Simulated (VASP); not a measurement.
Input of a VASP 6.6.1 run:

File INCAR:

```
SYSTEM = Te
ALGO = Normal
EDIFF = 1E-6
ENCUT = 520
GGA = PS
ISIF = 2
ISMEAR = -1
LASPH = .True.
LCHARG = .True.
LELF = .True.
LREAL = .False.
LVHAR = .True.
LWAVE = .False.
NBANDS = 13
NELM = 80
PREC = Accurate
SIGMA = 0.05
```

KPOINTS

```
k-points
0
Gamma
  13 13 13
  0 0 0
```

File POSCAR:

```
Te
1.0
    0.0000000000      3.5290117892      3.5290117892
    3.5290117892      0.0000000000      3.5290117892
    3.5290117892      3.5290117892      0.0000000000
Te
2
Direct
    0.0000000000      0.0000000000      0.0000000000
    0.2500000000      0.2500000000      0.2500000000
```

Potentials or basis: VASP PAW PBE potentials, release 64 (Te).

Launch:

```sh
$ cat potpaw_PBE.64/Te/POTCAR > POTCAR
$ mpirun -np 1 vasp_std > vasp.out
```

(1) Estimate the band gap on the k mesh.

(2) What does it give for the pressure?

Results:

(1) zero (bands 6 and 7 overlap by 0.96 eV).

(2) 0.1 GPa.

Caveat: the PAW data sets were made with another functional, which shifts forces and pressure a little; spin-orbit coupling is left out, which moves the levels of the heavy elements.

Time and hardware: the PBEsol single point behind this (2 atoms in its input) took 46 s (wall time) on one MPI rank of AMD EPYC 9R45 (Zen 5). The host was shared, so the time is rough.
